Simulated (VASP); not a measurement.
Cr: single point with r2SCAN

The system is Cr.

```
Cr
1.0
    -1.41460    1.41460    1.41460
     1.41460   -1.41460    1.41460
     1.41460    1.41460   -1.41460
Cr
1
Direct
  0.00000 0.00000 0.00000
```

```yaml
Program: VASP 6.6.1
Task: single point
Functional: r2SCAN
Potentials_or_basis: VASP PAW PBE potentials, release 64 (Cr_pv)
Cutoff: 550 eV
k_mesh: 20 × 20 × 20
Occupations: gaussian, width 0.1 eV
Spin: no spin polarisation
Dipole_correction: no
Further_INCAR_settings: ALGO = Normal; EDIFF = 1e-06; NBANDS = 12
```

The pressure is 0.6 GPa. The band gap on the k mesh is zero (bands 6 and 7 overlap by 3.55 eV).

Levels at points of the mesh, in eV from the Fermi level:
```tsv
k point	band 3	band 4	band 5	band 6	band 7	band 8	band 9	band 10
(0.00, 0.00, 0.00)	-44.33	-8.51	-1.01	-1.01	-1.01	1.42	1.42	3.20
(0.50, 0.00, 0.00)	-44.34	-4.78	-2.68	0.98	1.34	1.78	2.96	3.13
(0.50, 0.50, 0.50)	-45.02	-4.55	-4.55	2.54	2.54	2.54	3.13	11.15
```

It took 2.1 min on 1 thread of Intel Xeon 8481C, on a shared host, peak memory 0.16 GiB.

Caveat: the PAW data sets were made with another functional, which shifts forces and pressure a little; the run has no spin polarisation. Spin polarisation is off, so any magnetic state and its effect on volume and gap are missing.
